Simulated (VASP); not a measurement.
# Ag (C2/m) in VASP: single point with PBEsol

Aim: the single point of Ag with PBEsol.

Everything below comes from runs of VASP 6.6.1. Logs are shortened: lines on timing, memory, paths and dates and some standing lists are left out, and cuts for length are marked.

### 1 The cell of the first run

It takes space group C2/m (No. 12, monoclinic). Conventional cell: a = 5.005 Å, b = 2.889 Å, c = 14.180 Å, α = 90.00°, β = 93.37°, γ = 90.00°. Ag (site symmetry m) has 12 Ag at 2.50 to 3.23 Å within 3.3 Å. Ag (site symmetry m) has 12 Ag at 2.89 Å within 3.8 Å. Ag (site symmetry m) has 12 Ag at 2.89 Å within 3.8 Å.

### 2 Single point, PBEsol (the part above a cut slid along it)

INCAR

```
PREC     = Accurate       # precision mode
ENCUT    = 520            # plane-wave cutoff, eV
EDIFF    = 1E-7           # SCF threshold, eV
ISMEAR   = 0              # smearing method
SIGMA    = 0.15           # smearing width, eV
LREAL    = F              # projectors in reciprocal space
LASPH    = T              # aspherical terms in the spheres
NELM     = 60             # most SCF steps
ALGO     = Fast           # electronic algorithm
ISIF     = 2              # what is computed and relaxed
LWAVE    = F              # write WAVECAR
LCHARG   = F              # write CHGCAR
GGA      = PS             # functional
NBANDS   = 42             # bands
```

KPOINTS

```
Automatic mesh
0
Gamma
  18 18 4
```

POSCAR

```
Ag
1.0
    2.0431000000     -2.0431000000      0.0000000000
    2.0431000000      0.0000000000     -2.0431000000
    8.8535695400      7.8318152300      7.8318152300
Ag
6
Direct
    0.6527777783      0.6527777783      0.0833166667
   -0.1528055550     -0.1528055550      0.9166500000
    0.2916611117      0.2916611117      0.2499833333
    0.5694277783      0.5694277783      0.5833166667
   -0.0694555550     -0.0694555550      0.4166500000
    0.2083111117      0.2083111117      0.7499833333
```

Potentials or basis: VASP PAW PBE potentials, release 64 (Ag).

Run with:

```
$ cat potpaw_PBE.64/Ag/POTCAR > POTCAR
$ mpirun -np 1 vasp_std > vasp.out
```

OUTCAR:

```text
PREC = Accurate
   ENCUT = 520
   EDIFF = 1E-7
   ISMEAR = 0
   LREAL = F
   LASPH = T
   NELM = 60
   ISIF = 2
   GGA = PS

 ion  position               nearest neighbor table
   1  0.653  0.653  0.083-   2 2.50   3 2.89   3 2.89   3 2.89   2 3.23   2 3.23
   2  0.847  0.847  0.917-   1 2.50   6 2.89   6 2.89   6 2.89   1 3.23   1 3.23
   3  0.292  0.292  0.250-   1 2.89   1 2.89   1 2.89   5 2.89   5 2.89   5 2.89
   4  0.569  0.569  0.583-   6 2.89   6 2.89   6 2.89   5 2.89   5 2.89   5 2.89
   5  0.931  0.931  0.417-   3 2.89   3 2.89   4 2.89   4 2.89   3 2.89   4 2.89
   6  0.208  0.208  0.750-   4 2.89   4 2.89   4 2.89   2 2.89   2 2.89   2 2.89

  LATTYP: Found a base centered monoclinic cell.
 ALAT       =     5.0045524935
 B/A-ratio  =     0.5773502692
 C/A-ratio  =     2.8333352943
 COS(beta)  =    -0.0588352534

  Lattice vectors:

 A1 = (  -2.0431000000,   2.0431000000,   0.0000000000)
 A2 = (  -2.0431000000,   0.0000000000,   2.0431000000)
 A3 = (   8.8535695400,   7.8318152300,   7.8318152300)

Analysis of symmetry for initial positions (statically):
=====================================================================
 Subroutine PRICEL returns:
 Original cell was already a primitive cell.

 Routine SETGRP: Setting up the symmetry group for a
 base centered monoclinic supercell.

 Subroutine GETGRP returns: Found  4 space group operations
 (whereof  2 operations were pure point group operations)
 out of a pool of  4 trial point group operations.

The static configuration has the point symmetry C_1h.
 The point group associated with its full space group is C_2h.

Analysis of symmetry for dynamics (positions and initial velocities):
=====================================================================
 Subroutine PRICEL returns:
 Original cell was already a primitive cell.

 Routine SETGRP: Setting up the symmetry group for a
 base centered monoclinic supercell.

 Subroutine GETGRP returns: Found  4 space group operations
 (whereof  2 operations were pure point group operations)
 out of a pool of  4 trial point group operations.

The dynamic configuration has the point symmetry C_1h.
 The point group associated with its full space group is C_2h.

 Subroutine INISYM returns: Found  4 space group operations
 (whereof  2 operations are pure point group operations),
 and found     1 'primitive' translations

----------------------------------------------------------------------------------------

                                     Primitive cell

  volume of cell :     102.3411

  direct lattice vectors                    reciprocal lattice vectors
     2.043100000 -2.043100000  0.000000000     0.156351459 -0.333100843  0.156351459
     2.043100000  0.000000000 -2.043100000     0.156351459  0.156351459 -0.333100843
     8.853569540  7.831815230  7.831815230     0.040787692  0.040787692  0.040787692

  length of vectors
     2.889379729  2.889379729 14.179575212     0.399809617  0.399809617  0.070646355

  position of ions in fractional coordinates (direct lattice)
     0.652777778  0.652777778  0.083316667
     0.847194445  0.847194445  0.916650000
     0.291661112  0.291661112  0.249983333
     0.569427778  0.569427778  0.583316667
     0.930544445  0.930544445  0.416650000
     0.208311112  0.208311112  0.749983333

  ion indices of the primitive-cell ions
   primitive index   ion index
                 1           1
                 2           2
                 3           3
                 4           4
                 5           5
                 6           6

----------------------------------------------------------------------------------------

 KPOINTS: Automatic mesh

Automatic generation of k-mesh.
 Grid dimensions read from file:
 generate k-points for:   18   18    4

 Generating k-lattice:

  Cartesian coordinates                     Fractional coordinates (reciprocal lattice)
     0.008686192 -0.018505602  0.008686192     0.055555556  0.000000000 -0.000000000
     0.008686192  0.008686192 -0.018505602     0.000000000  0.055555556 -0.000000000
     0.010196923  0.010196923  0.010196923     0.000000000  0.000000000  0.250000000

  Length of vectors
     0.022211645  0.022211645  0.017661589

  Shift w.r.t. Gamma in fractional coordinates (k-lattice)
     0.000000000  0.000000000  0.000000000

 Subroutine IBZKPT returns following result:
 ===========================================

 Found    353 irreducible k-points:

 Following reciprocal coordinates:
            Coordinates               Weight
  0.000000  0.000000  0.000000      1.000000
  0.055556  0.000000 -0.000000      4.000000
  0.111111  0.000000 -0.000000      4.000000
  0.166667  0.000000 -0.000000      4.000000
  0.222222  0.000000 -0.000000      4.000000
  0.277778  0.000000 -0.000000      4.000000
[... 16 lines left out ...]
 -0.277778  0.055556  0.000000      4.000000
 -0.222222  0.055556  0.000000      4.000000
 [... further k-points ...]
   k-points           NKPTS =    353   k-points in BZ     NKDIM =    353   number of bands    NBANDS=     42
   number of dos      NEDOS =    301   number of ions     NIONS =      6
   total plane-waves  NPLWV =  62208
   dimension x,y,z NGX =    24 NGY =   24 NGZ =  108
   dimension x,y,z NGXF=    48 NGYF=   48 NGZF=  216
   ions per type =               6
   NGX,Y,Z   is equivalent  to a cutoff of  13.81, 13.81, 12.66 a.u.
   NGXF,Y,Z  is equivalent  to a cutoff of  27.62, 27.62, 25.32 a.u.
 SYSTEM =  unknown system
   PREC   = accura    normal or accurate (medium, high low for compatibility)
   ISTART =      0    job   : 0-new  1-cont  2-samecut
   ICHARG =      2    charge: 1-file 2-atom 10-const
   ISPIN  =      1    spin polarized calculation?
   LNONCOLLINEAR =      F non collinear calculations
   LSORBIT =      F    spin-orbit coupling
   LASPH  =      T    aspherical Exc in radial PAW
   ENCUT  =  520.0 eV  38.22 Ry    6.18 a.u.   5.37  5.37 26.36*2*pi/ulx,y,z
   NELM   =     60;   NELMIN=  2; NELMDL= -5     # of ELM steps
   EDIFF  = 0.1E-06   stopping-criterion for ELM
   LREAL  =      F    real-space projection
   EDIFFG = 0.1E-05   stopping-criterion for IOM
   NSW    =      0    number of steps for IOM
   IBRION =     -1    ionic relax: 0-MD 1-quasi-New 2-CG
   NFREE  =      0    steps in history (QN), initial steepest desc. (CG)
   ISIF   =      2    stress and relaxation
   ISYM   =      2    0-nonsym 1-usesym 2-fastsym
   POTIM  = 0.5000    time-step for ionic-motion
   TEBEG  =    0.0;   TEEND  =   0.0 temperature during run
   PSTRESS=    0.0 pullay stress
   NELECT =      66.0000    total number of electrons
   NUPDOWN=      -1.0000    fix difference up-down
   EMIN   =  10.00;   EMAX   =-10.00  energy-range for DOS
   EFERMI =   0.00;   METHOD = LEGACY
   ISMEAR =     0;   SIGMA  =   0.15  broadening in eV -4-tet -1-fermi 0-gaus
   EFERMI_NEDOS =   21; number of points for ismear=-14 and -15
   IALGO  =     68    algorithm
   IMIX   =      4    mixing-type and parameters
     AMIX     =   0.40;   BMIX     =  1.00
     AMIX_MAG =   1.60;   BMIX_MAG =  1.00
  volume/ion in A,a.u.               =      17.06       115.11
  Fermi-wavevector in a.u.,A,eV,Ry     =   1.414402  2.672832 27.218893  2.000532
  Thomas-Fermi vector in A             =   2.535948
   LORBIT       =      0    0 simple, 1 ext, 2 COOP (PROOUT), +10 PAW based schemes
   GGA     = PS    functional components
   LHFCALC =     F    Hartree Fock is set to
   AEXX    =    0.0000 exact exchange contribution
   IVDW    =     0    specifies the selected vdW correction
   LEPSILON=     F    determine dielectric tensor
   LRPA    =     F    only Hartree local field effects (RPA)
 non-spin polarized calculation
 RMM-DIIS sequential band-by-band and
 Gauss-broadening in eV      SIGMA  =   0.15
  energy-cutoff  :      520.00
  volume of cell :      102.34
 maximum number of plane-waves:      2807
 NGX is ok and might be reduce to    24

 number of electron      66.0000017 magnetization

 Free energy of the ion-electron system (eV)
  ---------------------------------------------------
  ext. energy  EPLUGINS =         0.00000000
  ---------------------------------------------------
  free energy    TOTEN  =       -19.59436005 eV

  energy without entropy =      -19.57751322  energy(sigma->0) =      -19.58593664

 E-fermi :   8.2132     XC(G=0): -12.4041

 val. band max:        8.2129381140   @ k =  -0.3889   0.0556   0.5000
 cond. band min:       8.2184209886   @ k =   0.4444   0.1111   0.5000
 fundamental gap:      0.0054828746
 Fermi energy:         8.2131657038

 k-point     1 :       0.0000    0.0000    0.0000
  band No.  band energies     occupation
      1       0.4025      2.00000
      2       1.1969      2.00000
      3       1.2173      2.00000
      4       1.8659      2.00000
      5       1.8784      2.00000
      6       2.0383      2.00000
[... 34 lines left out ...]
     41      22.4961      0.00000
     42      23.5738      0.00000

 k-point     2 :       0.0556    0.0000   -0.0000
  band No.  band energies     occupation
      1       0.4880      2.00000
      2       1.2699      2.00000
      3       1.3032      2.00000
      4       1.9200      2.00000
      5       1.9381      2.00000
      6       2.0966      2.00000
[... 34 lines left out ...]
     41      22.5896      0.00000
     42      23.5250      0.00000

 k-point     3 :       0.1111    0.0000   -0.0000
  band No.  band energies     occupation
      1       0.7369      2.00000
      2       1.4817      2.00000
      3       1.5383      2.00000
      4       2.0659      2.00000
      5       2.1059      2.00000
      6       2.2526      2.00000
[... 897 lines left out ...]
      4       2.3465      2.00000
      5       2.3715      2.00000
      6       2.4013      2.00000
[... 34 lines left out ...]
     41      17.4814      0.00000
     42      18.4025      0.00000

 k-point    24 :      -0.2222    0.0556    0.0000
  band No.  band energies     occupation
      1       1.8286      2.00000
      2       2.0741      2.00000
      3       2.2951      2.00000
      4       2.3674      2.00000
      5       2.4890      2.00000
      6       2.6149      2.00000
[... 34 lines left out ...]
     41      18.2135      0.00000
     42      18.6554      0.00000

 [... further k-points ...]

------------------------ aborting loop because EDIFF is reached ----------------------------------------

  FORCE on cell =-STRESS in cart. coord.  units (eV):
  Direction    XX          YY          ZZ          XY          YZ          ZX
  --------------------------------------------------------------------------------------
  -------------------------------------------------------------------------------------
  Total       -2.1201622     -0.3280559     -0.3280559      0.4976355      1.7448251      0.4976354
  in kB      -33.1917043     -5.1358022     -5.1358022      7.7906166     27.3157024      7.7906151
  external PRESSURE =     -14.4877695 kB  Pullay stress =       0.0000000 kB

 VOLUME and BASIS-vectors are now :
 -----------------------------------------------------------------------------
  energy-cutoff  :      520.00
  volume of cell :      102.34
      direct lattice vectors                 reciprocal lattice vectors
     2.043100000 -2.043100000  0.000000000     0.156351459 -0.333100843  0.156351459
     2.043100000  0.000000000 -2.043100000     0.156351459  0.156351459 -0.333100843
     8.853569540  7.831815230  7.831815230     0.040787692  0.040787692  0.040787692

 POSITION                                       TOTAL-FORCE (eV/Angst)
 -----------------------------------------------------------------------------------
      3.40503     -0.68117     -0.68117         0.153090      0.888800      0.888800
     11.57743      5.44813      5.44813        -0.153090     -0.888800     -0.888800
      3.40503      1.36193      1.36193         0.019071      0.014739      0.014739
      7.49123      3.40503      3.40503        -0.001685     -0.001178     -0.001178
      7.49123      1.36193      1.36193         0.001685      0.001178      0.001178
      7.49123      5.44813      5.44813        -0.019071     -0.014739     -0.014739
 -----------------------------------------------------------------------------------
    total drift:                               -0.000001     -0.000001     -0.000001

  FREE ENERGIE OF THE ION-ELECTRON SYSTEM (eV)
  ---------------------------------------------------
  free  energy   TOTEN  =       -19.5943600534 eV

  energy  without entropy=      -19.5775132215  energy(sigma->0) =      -19.58593664
```

It took 40 min on 1 thread of Oxide Virtual Turin-like, shared host; peak memory 0.99 GiB.

Results:

| Quantity | Value |
| --- | --- |
| Free energy | -19.5944 eV |
| Pressure | -1.4 GPa |
| Largest force | 1.266 eV/Å |
| Band gap on the k mesh | zero (bands 33 and 34 overlap by 6.30 eV) |

Forces in eV/Å, atoms in the order of the input:
```
Ag   0.153  0.889  0.889
Ag  -0.153 -0.889 -0.889
Ag   0.019  0.015  0.015
Ag  -0.002 -0.001 -0.001
Ag   0.002  0.001  0.001
Ag  -0.019 -0.015 -0.015
```

Levels at points of the mesh, in eV from the Fermi level:
| k point | band 30 | band 31 | band 32 | band 33 | band 34 | band 35 | band 36 | band 37 |
| --- | --- | --- | --- | --- | --- | --- | --- | --- |
| (0.00, 0.00, 0.00) | -3.37 | -3.18 | -3.15 | -3.07 | -3.00 | -2.94 | -0.43 | 3.65 |
| (0.50, 0.00, 0.00) | -2.56 | -0.51 | 0.49 | 0.63 | 1.24 | 1.39 | 2.11 | 3.27 |
| (0.50, 0.50, 0.00) | -2.73 | -0.20 | 0.13 | 0.92 | 0.93 | 1.45 | 1.50 | 3.76 |
| (0.00, 0.00, 0.50) | -3.27 | -3.22 | -3.14 | -2.99 | -2.95 | -1.59 | -1.57 | 5.11 |
| (0.50, 0.00, 0.50) | -2.68 | -0.16 | -0.03 | 0.95 | 1.09 | 1.45 | 2.08 | 3.34 |
| (0.50, 0.50, 0.50) | -2.75 | -0.23 | 0.39 | 0.53 | 1.23 | 1.29 | 1.56 | 3.91 |

Caveat: the cell differs from its parent crystal (the part above a cut slid along it); the PAW data sets were made with another functional, which shifts forces and pressure a little.
